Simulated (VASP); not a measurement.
Input of a VASP 6.6.1 run:

INCAR

```
PREC = Accurate ; ENCUT = 520
EDIFF = 1E-6 ; ISMEAR = -1
SIGMA = 0.1 ; LREAL = F
LASPH = T ; NELM = 100
ALGO = Normal ; ISIF = 2
LWAVE = F ; LCHARG = T
GGA = B5 ; ALDAX = 1.0
AGGAX = 1.0 ; AGGAC = 1.0
ALDAC = 0.0 ; LELF = T
LVHAR = T ; NBANDS = 19
```

KPOINTS

```
Automatic mesh
0
Gamma
  17 17 17
```

POSCAR

```
Cr
1.0
    0.0000000000      2.5885396673      2.5885396673
    2.5885396673      0.0000000000      2.5885396673
    2.5885396673      2.5885396673      0.0000000000
Cr
2
Direct
    0.1250000000      0.1250000000      0.1250000000
    0.8750000000      0.8750000000      0.8750000000
```

Potentials or basis: VASP PAW PBE potentials, release 64 (Cr_pv).

The run is started by

```bash
$ cat potpaw_PBE.64/Cr_pv/POTCAR > POTCAR
$ mpirun -np 1 vasp_std > vasp.out
```

Q: Estimate the band gap on the k mesh.

A: Zero (band 12 reaches 6.56 eV, above the bottom of band 13 at 6.08 eV).

Q: Predict the pressure.

A: 0.2 GPa.

Caveat: the PAW data sets were made with another functional, which shifts forces and pressure a little; the run has no spin polarisation. Spin polarisation is off, so any magnetic state and its effect on volume and gap are missing.

The BLYP single point behind this (2 atoms in its input) took 53 s of wall time on one MPI rank of Intel Xeon 6975P-C (Granite Rapids). The host was shared, so the time is rough.
